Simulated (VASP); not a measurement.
Runs of VASP 6.6.1 on YN. The structure is that of space group F-43m (No. 216), or close to it. The cells are those of the table. 

| level | cell | smearing | gap on the mesh (eV) | pressure (GPa) |
| --- | --- | --- | --- | --- |
| PBE | a = 3.745 Å, angles 60.0°, 2 atoms | gaussian 0.1 eV | 2.03 | -1.3 |
| PBE | a = 3.745 Å, angles 60.0°, 2 atoms | gaussian 0.01 eV | 2.03 | -1.3 |
| RPBE | a = 3.745 Å, angles 60.0°, 2 atoms | gaussian 0.1 eV | (b) | (a) |
| PBE | a = 3.745 Å, angles 60.0°, 2 atoms | gaussian 0.0680285 eV | 2.03 | -1.3 |
| PBE | a = 3.745 Å, angles 60.0°, 2 atoms | methfessel-paxton 0.272114 eV | 2.03 | -1.3 |
| revPBE | a = 3.745 Å, angles 60.0°, 2 atoms | gaussian 0.01 eV | 2.10 | 0.4 |
| PBE | a = 3.689 Å, angles 60.0°, 2 atoms | gaussian 0.1 eV | 2.14 | 4.0 |

Alike in all rows: task single point; potentials or basis VASP PAW PBE potentials, release 64 (Y_sv, N); no spin polarisation; k mesh 6 × 6 × 6; cutoff (eV) 600.

Problem. Estimate the missing entries.

Solution. (a) 1.1; (b) 2.13.

Caveats: the PAW data sets were made with another functional, which shifts forces and pressure a little (some runs).

A k mesh can miss the band edges, and the runs leave out spin-orbit coupling on Y.

Wall time of the runs with 2 atoms in the input: RPBE single point, 15 s; PBE single point (5 runs), 15 to 21 s each; revPBE single point, 19 s. They ran on one MPI rank of Intel Xeon 6975P-C. Launch command: `mpirun -np 1 vasp_std > vasp.out`. Each time covers all that its run computed. The hosts were shared, so the times are rough.
